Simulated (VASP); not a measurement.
A run of VASP 6.6.1:

The input INCAR:

```
SYSTEM = TeWSe
ALGO     = Normal         ! electronic algorithm
DIPOL    = 0.5 0.5 0.629
EDIFF    = 1E-6           ! SCF threshold, eV
ENCUT    = 400            ! plane-wave cutoff, eV
GGA      = PS             ! functional
GGA_COMPAT= .FALSE.      
IDIPOL   = 3            
ISIF     = 2              ! what is computed and relaxed
ISMEAR   = 0              ! smearing method
IVDW     = 12             ! dispersion correction
LASPH    = .TRUE.         ! aspherical terms in the spheres
LCHARG   = .FALSE.        ! write CHGCAR
LDIPOL   = .TRUE.       
LREAL    = .FALSE.        ! projectors in reciprocal space
LWAVE    = .FALSE.        ! write WAVECAR
NBANDS   = 20             ! bands
NELM     = 120            ! most SCF steps
NELMDL   = -8           
PREC     = Accurate       ! precision mode
SIGMA    = 0.04           ! smearing width, eV
```

The input KPOINTS:

```
k-points
0
G
  12 12 1
  0 0 0
```

File POSCAR:

```
TeWSe
1.0
    3.3942093597      0.0000000000      0.0000000000
   -1.6971046799      2.9394715313      0.0000000000
    0.0000000000      0.0000000000     25.3000000000
Se W Te
1 1 1
Direct
    0.3333333333      0.6666666667      0.5617636230
    0.6666666667      0.3333333333      0.6254413263
    0.3333333333      0.6666666667      0.6987237349
```

Potentials or basis: VASP PAW PBE potentials, release 64 (Se, W_sv, Te).

Run with:

```console
$ cat potpaw_PBE.64/Se/POTCAR potpaw_PBE.64/W_sv/POTCAR potpaw_PBE.64/Te/POTCAR > POTCAR
$ mpirun -np 1 vasp_std > vasp.out
```

Hardware: 1 thread of AMD EPYC 7R13 Processor (Zen 3), with other jobs on the host.

**Question.** How long does it take, and how much memory?

**Answer.** Run time: 100 s on 1 thread of AMD EPYC 7R13 Processor (Zen 3), on a shared host, peak memory 0.31 GiB. Counts: scf iterations 26, k points 19.
